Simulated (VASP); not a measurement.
# BAs in VASP: a series of runs, part 2 of 2

VASP 6.6.1. The steps go on from the part before.

## Step 4: Single point, PBE (uniaxial z strain +1.5%)

INCAR reads:

```
PREC = Accurate
ENCUT = 500
EDIFF = 1E-6
ISMEAR = 0
SIGMA = 0.01
LREAL = False
LASPH = True
NELM = 120
ALGO = Normal
ISIF = 2
LWAVE = False
LCHARG = False
GGA = PE
NBANDS = 11
GGA_COMPAT = False
```

KPOINTS reads:

```
regular mesh
0
Gamma
  6 6 6
```

POSCAR reads:

```
BAs
1.0
    0.0000000000      2.3918676074      2.4277456215
    2.3918676074      0.0000000000      2.4277456215
    2.3918676074      2.3918676074      0.0000000000
B As
1 1
Direct
    0.0000000000      0.0000000000      0.0000000000
    0.2500000000      0.2500000000      0.2500000000
```

Command:

```console
cat potpaw_PBE.64/B/POTCAR potpaw_PBE.64/As/POTCAR > POTCAR
mpirun -np 1 vasp_std > vasp.out
```

It took 6 s on 1 thread of AMD EPYC 9R45 (Zen 5), shared host; peak memory 0.13 GiB.

Results (log left out):

| Property | Result |
| --- | --- |
| Free energy | -11.3918 eV |
| Pressure | 0.8 GPa |
| Band gap on the k mesh | 1.18 eV, indirect (least direct gap 3.17 eV) |

Stress tensor (GPa, compression positive):
```
 1.80  0.00  0.00
 0.00  1.80  0.00
 0.00  0.00 -1.27
```

Levels at points of the mesh, in eV from the valence-band top:
| k point | band 1 | band 2 | band 3 | band 4 | band 5 | band 6 | band 7 | band 8 |
| --- | --- | --- | --- | --- | --- | --- | --- | --- |
| (0.00, 0.00, 0.00) | -15.28 | -0.15 | 0.00 | 0.00 | 3.17 | 3.17 | 3.27 | 4.39 |
| (0.50, 0.00, 0.00) | -12.48 | -8.70 | -1.93 | -1.75 | 2.52 | 4.66 | 4.77 | 8.78 |
| (0.50, 0.50, 0.00) | -11.27 | -8.55 | -3.96 | -3.96 | 1.51 | 1.53 | 11.12 | 11.12 |
| (0.50, 0.00, 0.50) | -11.15 | -8.43 | -4.11 | -4.08 | 1.35 | 1.35 | 11.03 | 11.24 |

Caveat: the cell differs from its parent crystal (uniaxial z strain +1.5%).

## Step 5: Single point, PBE (shear xy strain -1.5%)

INCAR reads:

```
SYSTEM = BAs
PREC = Accurate ; ENCUT = 500
EDIFF = 1E-6 ; ISMEAR = 0
SIGMA = 0.01 ; LREAL = .FALSE.
LASPH = .TRUE. ; NELM = 120
ALGO = Normal ; ISIF = 2
LWAVE = .FALSE. ; LCHARG = .FALSE.
GGA = PE ; NBANDS = 11
GGA_COMPAT = .FALSE.
```

KPOINTS reads:

```
regular mesh
0
G
  6 6 6
  0 0 0
```

POSCAR reads:

```
BAs
1.0
   -0.0179390071      2.3918676074      2.3918676074
    2.3918676074     -0.0179390071      2.3918676074
    2.3739286003      2.3739286003      0.0000000000
B As
1 1
Direct
   -0.0006060666     -0.0006060666      0.0006060666
    0.2506060666      0.2506060666      0.2493939334
```

Potentials or basis: VASP PAW PBE potentials, release 64 (B, As).

Command:

```console
cat potpaw_PBE.64/B/POTCAR potpaw_PBE.64/As/POTCAR > POTCAR
mpirun -np 1 vasp_std > vasp.out
```

OUTCAR:

```text
SYSTEM = BAs
   PREC = Accurate
   ENCUT = 500
   EDIFF = 1E-6
   ISMEAR = 0
   LREAL = .FALSE.
   LASPH = .TRUE.
   NELM = 120
   ISIF = 2
   GGA = PE

 ion  position               nearest neighbor table
   1  0.999  0.999  0.001-   2 2.06   2 2.06   2 2.08   2 2.08
   2  0.251  0.251  0.249-   1 2.06   1 2.06   1 2.08   1 2.08

  LATTYP: Found a body centered orthorhombic cell.
 ALAT       =     3.3572420226
 B/A-ratio  =     1.0151133502
 C/A-ratio  =     1.4249003148

  Lattice vectors:

[... 524 lines left out ...]
------------------------ aborting loop because EDIFF is reached ----------------------------------------

  FORCE on cell =-STRESS in cart. coord.  units (eV):
  Direction    XX          YY          ZZ          XY          YZ          ZX
  --------------------------------------------------------------------------------------
  -------------------------------------------------------------------------------------
  Total        0.4940242      0.4940242      0.4874463      0.3883539      0.0000000      0.0000000
  in kB       28.9229018     28.9229018     28.5377912     22.7363788      0.0000000      0.0000000
  external PRESSURE =      28.7945316 kB  Pullay stress =       0.0000000 kB

 VOLUME and BASIS-vectors are now :
 -----------------------------------------------------------------------------
  energy-cutoff  :      500.00
  volume of cell :       27.37
      direct lattice vectors                 reciprocal lattice vectors
    -0.017939007  2.391867607  2.391867607    -0.207485529  0.207485529  0.209041670
     2.391867607 -0.017939007  2.391867607     0.207485529 -0.207485529  0.209041670
     2.373928600  2.373928600  0.000000000     0.210621330  0.210621330 -0.209041670

 POSITION                                       TOTAL-FORCE (eV/Angst)
 -----------------------------------------------------------------------------------
      2.37393      2.37393      4.78084         0.000000      0.000000     -0.013309
      1.18696      1.18696      1.19883        -0.000000     -0.000000      0.013309
 -----------------------------------------------------------------------------------
    total drift:                                0.000000      0.000000      0.000091

  FREE ENERGIE OF THE ION-ELECTRON SYSTEM (eV)
  ---------------------------------------------------
  free  energy   TOTEN  =       -11.3867864902 eV

  energy  without entropy=      -11.3867864902  energy(sigma->0) =      -11.38678649
```

OSZICAR:

```text
N       E                     dE             d eps       ncg     rms          rms(c)
DAV:   1     0.124131338594E+02    0.12413E+02   -0.36930E+03  1012   0.624E+02
DAV:   2    -0.112594011436E+02   -0.23673E+02   -0.22665E+02  1351   0.105E+02
DAV:   3    -0.120212863908E+02   -0.76189E+00   -0.75956E+00  1260   0.170E+01
DAV:   4    -0.120233342618E+02   -0.20479E-02   -0.20477E-02  1108   0.102E+00
DAV:   5    -0.120233373699E+02   -0.31081E-05   -0.31081E-05  1238   0.429E-02    0.491E+00
DAV:   6    -0.114523311823E+02    0.57101E+00   -0.15817E+00  1087   0.510E+00    0.238E+00
DAV:   7    -0.113931029688E+02    0.59228E-01   -0.19038E-01  1183   0.214E+00    0.985E-01
DAV:   8    -0.113863031011E+02    0.67999E-02   -0.20534E-02  1150   0.814E-01    0.989E-02
DAV:   9    -0.113866208530E+02   -0.31775E-03   -0.78905E-04  1162   0.162E-01    0.585E-02
DAV:  10    -0.113867804099E+02   -0.15956E-03   -0.19636E-04  1076   0.856E-02    0.119E-02
DAV:  11    -0.113867862283E+02   -0.58184E-05   -0.53184E-06  1232   0.156E-02    0.101E-02
DAV:  12    -0.113867864902E+02   -0.26192E-06   -0.26103E-06  1087   0.901E-03
   1 F= -.11386786E+02 E0= -.11386786E+02  d E =-.109836E-31
```

stdout:

```text
POSCAR found type information on POSCAR B As
 POSCAR found :  2 types and       2 ions
 scaLAPACK will be used
 LDA part: xc-table for (Slater+PW92), standard interpolation
 POSCAR, INCAR and KPOINTS ok, starting setup
 FFT: planning ... GRIDC
 FFT: planning ... GRID_SOFT
 FFT: planning ... GRID
 WAVECAR not read
 entering main loop
```

It took 7.5 s on 1 thread of AMD EPYC 9R45 (Zen 5), shared host; peak memory 0.12 GiB.

What came out:

```yaml
Free_energy: -11.3868 eV
Pressure: 2.9 GPa
Largest_force: 0.013 eV/Å
Band_gap_on_the_k_mesh: 1.21 eV, indirect (least direct gap 3.10 eV)
```

Forces in eV/Å, atoms in the order of the input:
```
B    0.000  0.000 -0.013
As   0.000  0.000  0.013
```

Caveat: the cell differs from its parent crystal (shear xy strain -1.5%). A k mesh can miss the band edges.

## Step 6: The runs side by side

| cell | gap on the mesh (eV) | pressure (GPa) |
| --- | --- | --- |
| a = 3.356, b = 3.356, c = 3.281 Å, angles 60.7, 60.7, 58.5°, 2 atoms | 0.90 | 10.3 |
| a = 3.406, b = 3.406, c = 3.467 Å, angles 59.4, 59.4, 61.2°, 2 atoms | 0.79 | -2.2 |
| a = 3.408, b = 3.408, c = 3.383 Å, angles 60.2, 60.2, 59.5°, 2 atoms | 1.18 | 0.8 |
| a = 3.383, b = 3.383, c = 3.357 Å, angles 60.2, 60.2, 60.5°, 2 atoms | 1.21 | 2.9 |

Alike in all rows: task single point; level PBE; potentials or basis VASP PAW PBE potentials, release 64 (B, As); no spin polarisation; k mesh 6 × 6 × 6; cutoff (eV) 500; smearing gaussian 0.01 eV.

Absolute energies hang on the potentials; compare differences alone.
